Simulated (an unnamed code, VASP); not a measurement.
## Al2O3 in VASP and in the unnamed code

File INCAR:

```
SYSTEM = Al2O3
PREC = Accurate
ENCUT = 520
EDIFF = 1E-6
ISMEAR = 0
SIGMA = 0.05
LREAL = .FALSE.
LASPH = .TRUE.
NELM = 80
ALGO = Normal
ISIF = 2
LWAVE = .FALSE.
LCHARG = .TRUE.
GGA = PS
LELF = .TRUE.
LVHAR = .TRUE.
NBANDS = 35
```

The input KPOINTS:

```
Automatic mesh
0
G
  6 6 6
  0 0 0
```

File POSCAR:

```
Al2O3
1.0
    2.5709366441      1.4843309635      3.7381418805
   -2.5709366441      1.4843309635      3.7381418805
    0.0000000000     -2.9686619271      3.7381418805
Al O
4 6
Direct
    0.8481927811      0.8481927811      0.8481927811
    0.6518072189      0.6518072189      0.6518072189
    0.1518072189      0.1518072189      0.1518072189
    0.3481927811      0.3481927811      0.3481927811
    0.0558571577      0.4441428423      0.7500000000
    0.7500000000      0.0558571577      0.4441428423
    0.4441428423      0.7500000000      0.0558571577
    0.9441428423      0.5558571577      0.2500000000
    0.2500000000      0.9441428423      0.5558571577
    0.5558571577      0.2500000000      0.9441428423
```

Input for the unnamed code:

```yaml
crystal:
  lattice:
    - [2.5709366441, 1.4843309635, 3.7381418805]
    - [-2.5709366441, 1.4843309635, 3.7381418805]
    - [0.0, -2.9686619271, 3.7381418805]
  atoms:
    - { symbol: Al, position: [0.8481927811, 0.8481927811, 0.8481927811] }
    - { symbol: Al, position: [0.6518072189, 0.6518072189, 0.6518072189] }
    - { symbol: Al, position: [0.1518072189, 0.1518072189, 0.1518072189] }
    - { symbol: Al, position: [0.3481927811, 0.3481927811, 0.3481927811] }
    - { symbol: O, position: [0.0558571577, 0.4441428423, 0.75] }
    - { symbol: O, position: [0.75, 0.0558571577, 0.4441428423] }
    - { symbol: O, position: [0.4441428423, 0.75, 0.0558571577] }
    - { symbol: O, position: [0.9441428423, 0.5558571577, 0.25] }
    - { symbol: O, position: [0.25, 0.9441428423, 0.5558571577] }
    - { symbol: O, position: [0.5558571577, 0.25, 0.9441428423] }
basis:
  ecutwfc: 520.0
kpoints:
  mp_grid: { grid: [6, 6, 6] }
hamiltonian:
  xc: pbesol
  pseudopotentials: { kind: paw, paw: { folder: soft_1 } }
scf:
  occupations: { method: gaussian, width: 0.05 }
output:
  forces: true
  stress: true
  eigenvalues: true
```

Alike in both runs: task single point; functional PBEsol; k mesh 6 × 6 × 6; occupations gaussian, width 0.05 eV; no spin polarisation.

```csv
,VASP,unnamed code
version,VASP 6.6.1,unnamed code
potentials or method,"VASP PAW PBE potentials, release 64 (Al, O)","scalar-relativistic, plane waves, PAW"
plane-wave cutoff (eV),520,520
valence electrons in the cell,48,48
```

The unnamed code gave:

```
gap on the k mesh at the Fermi level (eV)                     : 3.80
least direct gap on the mesh (eV)                             : 3.80
pressure (GPa)                                                : 3.0
traceless stress, the component that is largest in VASP (GPa) : 59.72
rms of the force components (eV/Å)                            : 1.544
```

Task: Which values does VASP return?

Result: gap on the k mesh at the Fermi level (eV): 3.79; least direct gap on the mesh (eV): 3.79; pressure (GPa): 3.2; traceless stress, the component that is largest in VASP (GPa): 59.77; rms of the force components (eV/Å): 1.556.

VASP's potentials were made for PBE, not for PBEsol, and the unnamed code warns of the same on its side. Atom by atom the forces differ by 0.016 eV/Å (rms over components). With one functional, cell and mesh, what is left measures potentials, basis and numerics.

Time and hardware:

|  | VASP | unnamed code |
| --- | --- | --- |
| wall time | not given | 7.4 s |
| run on | 1 core | 2 threads |
| processor | AMD EPYC 9R45 (Zen 5) | Arm Neoverse N1 |
| launch command | `mpirun -np 1 vasp_std > vasp.out` | `dft run input.yaml --threads 2 --pin off --max-ram 4096MiB --backend cpu --events-out ev --progress --plain --runs-dir out` |

Each time is that of a single run on a host shared with other jobs, which can slow it. A time includes anything else that the run computed. The unnamed code was a development build. These times show the scale of the cost.
